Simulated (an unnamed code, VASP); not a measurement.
## One calculation of Cd3S5, two programs

```
Cd S
1.0
     7.07904    0.00000    0.00000
    -3.53952    6.13063    0.00000
     0.00000    0.00000    5.01881
Cd S
3 5
Direct
  0.65227 0.00000 0.50000
  0.00000 0.65227 0.50000
  0.34773 0.34773 0.50000
  0.33333 0.66667 0.20778
  0.33333 0.66667 0.79222
  0.66667 0.33333 0.79222
  0.66667 0.33333 0.20778
  0.00000 0.00000 0.50000
```

Alike in both runs: functional PBE; k mesh 6 × 6 × 6; occupations gaussian, width 0.1 eV; no spin polarisation.

The unnamed code relaxed the structure, and its values are those at the end. VASP's run is a single point on that final structure, the one shown.

```csv
,VASP,unnamed code
version,VASP 6.6.1,unnamed code
potentials or method,"VASP PAW PBE potentials, release 64 (Cd, S)","scalar-relativistic, plane waves, PAW"
plane-wave cutoff (eV),520,420
valence electrons in the cell,66,90
```

|  | VASP | unnamed code | unnamed code less VASP |
| --- | --- | --- | --- |
| gap on the k mesh at the Fermi level (eV) | none | none | - |
| pressure (GPa) | 0.1 | 0.0 | -0.10 |
| rms of the force components (eV/Å) | 0.056 | 0.000 | -0.0559 |

A gap of «none» marks a metal or a gap that the smearing closes. With one functional, cell and mesh, what is left measures potentials, basis and numerics. VASP's potentials hold 66 valence electrons a cell and the unnamed code's 90, so a difference there can come from the potentials and not from the codes.

Time and hardware:

- unnamed code: 119 s of wall time on 1 thread of an AMD EPYC 9R45 (Zen 5), started by `dft run input.yaml --threads 1 --pin off --max-ram 2560MiB --backend cpu --events-out ev --progress --plain --runs-dir out`.

Each run was timed once on a shared host, so it is rough. The unnamed code's time covers its whole relaxation, of 11 steps. The unnamed code was a development build. These times show the scale of the cost.
